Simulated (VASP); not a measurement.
Si (a cell with a defect):

```xyz
63
Lattice="10.8656 0.0000 0.0000 0.0000 10.8656 0.0000 0.0000 0.0000 10.8656" Properties=species:S:1:pos:R:3 pbc="T T T"
Si    0.0015    0.0027    0.0005
Si   10.8573   10.8588    5.4356
Si   10.8585    5.4374   10.8574
Si    0.0055    5.4294    5.4270
Si    5.4363   10.8594   10.8567
Si    5.4279    0.0072    5.4269
Si    5.4282    5.4296    0.0045
Si    1.3577    1.3591    1.3566
Si    1.3658    1.3668    6.7702
Si    1.3657    6.7730    1.3650
Si    1.3612    6.7950    6.7925
Si    6.7714    1.3668    1.3650
Si    6.7936    1.3625    6.7925
Si    6.7935    6.7949    1.3603
Si    5.6722    5.6749    5.6698
Si    2.7184    2.7195   10.8601
Si    2.7393    2.7407    5.4438
Si    2.7425    8.1523   10.8436
Si    2.7396    8.1115    5.4125
Si    8.1512    2.7435   10.8441
Si    8.1099    2.7412    5.4128
Si    8.1490    8.1506   10.8636
Si    8.0476    8.0495    5.6072
Si    4.0692    4.0706    1.3684
Si    4.1501    4.1516    6.7051
Si    4.0860    9.4984    1.3623
Si    4.1314    9.4418    6.7664
Si    9.4970    4.0873    1.3627
Si    9.4408    4.1324    6.7666
Si    9.5023    9.5037    1.3642
Si    9.4851    9.4866    6.7897
Si    2.7179   10.8628    2.7170
Si    2.7426   10.8462    8.1501
Si    2.7389    5.4458    2.7379
Si    2.7400    5.4152    8.1088
Si    8.1509   10.8458    2.7420
Si    8.1492   10.8655    8.1479
Si    8.1100    5.4149    2.7386
Si    8.0531    5.6071    8.0518
Si    4.0689    1.3711    4.0680
Si    4.0864    1.3652    9.4955
Si    4.1488    6.7080    4.1477
Si    4.1317    6.7691    9.4389
Si    9.4966    1.3649    4.0853
Si    9.5024    1.3660    9.5013
Si    9.4395    6.7688    4.1310
Si    9.4874    6.7932    9.4864
Si   10.8612    2.7193    2.7173
Si   10.8452    2.7435    8.1501
Si   10.8444    8.1522    2.7420
Si   10.8643    8.1507    8.1478
Si    5.4446    2.7405    2.7380
Si    5.4140    2.7414    8.1087
Si    5.4134    8.1116    2.7385
Si    5.6074    8.0520    8.0487
Si    1.3696    4.0704    4.0681
Si    1.3638    4.0875    9.4956
Si    1.3633    9.4983    4.0852
Si    1.3649    9.5038    9.5012
Si    6.7063    4.1509    4.1483
Si    6.7678    4.1325    9.4397
Si    6.7672    9.4412    4.1307
Si    6.7912    9.4877    9.4852
```

Base run:

* Program: VASP 6.6.1
* Functional: LDA
* Potentials or basis: VASP PAW LDA potentials, release 64 (Si)
* Cutoff: 400 eV
* k mesh: 1 × 1 × 1, shifted
* Occupations: fermi-dirac, width 0.05 eV
* Spin: no spin polarisation

Its results: band gap on the k mesh 0.46 eV; pressure -2.8 GPa; largest force 0.441 eV/Å.

Problem. The run is repeated on the same cell with these changes: functional from LDA to PBE; potentials or basis from VASP PAW LDA potentials, release 64 (Si) to VASP PAW PBE potentials, release 64 (Si). What comes out?

Solution. Band gap on the k mesh 0.44 eV; pressure 0.4 GPa; largest force 0.450 eV/Å.

A k mesh can miss the band edges.

Wall times with 63 atoms in the input: LDA single point, 15 min; PBE single point, 23 min. They ran on one MPI rank of virtual AMD Turin. Launch command: `mpirun -np 1 vasp_std > vasp.out`. This isn't a like-for-like benchmark. The hosts were shared with other jobs.
